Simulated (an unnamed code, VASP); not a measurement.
# CsBr in VASP and in the unnamed code

```
CELL_PARAMETERS angstrom
4.38931 0.00000 0.00000
0.00000 4.38931 0.00000
0.00000 0.00000 4.38931
ATOMIC_POSITIONS crystal
Cs 0.00000 0.00000 0.00000
Br 0.50000 0.50000 0.50000
```

Alike in both runs: task single point; functional LDA; k mesh 6 × 6 × 6; occupations gaussian, width 0.02 eV; no spin polarisation.

|  | VASP | unnamed code |
| --- | --- | --- |
| version | VASP 6.6.1 | unnamed code |
| potentials or method | VASP PAW LDA potentials, release 64 (Cs_sv, Br), cutoff 500 eV | scalar-relativistic, plane waves, PAW |
| valence electrons in the cell | 16 | 16 |

```csv
,VASP,unnamed code,unnamed code less VASP
gap on the k mesh at the Fermi level (eV),3.87,3.86,-0.006
least direct gap on the mesh (eV),3.89,3.89,-0.009
pressure (GPa),-2.3,-2.3,-0.03
```

LDA's correlation is that of Perdew and Zunger in VASP and of Perdew and Wang (1992) in the unnamed code.

Neither program's run includes spin-orbit coupling.

How long it took:

|  | VASP | unnamed code |
| --- | --- | --- |
| wall time | not given | 13 s |
| run on | 1 core | 1 thread |
| processor | Intel Xeon Platinum 8259CL (Skylake/Cascade Lake) | Intel Xeon Platinum 8488C (Sapphire Rapids) |
| launch command | `mpirun -np 1 vasp_std > vasp.out` | `dft run input.yaml --threads 1 --pin off --max-ram 2560MiB --backend cpu --events-out ev --progress --plain --runs-dir out` |

Each time is that of a single run on a shared host, so it is rough. A time includes anything else that the run computed. The unnamed code was a development build.
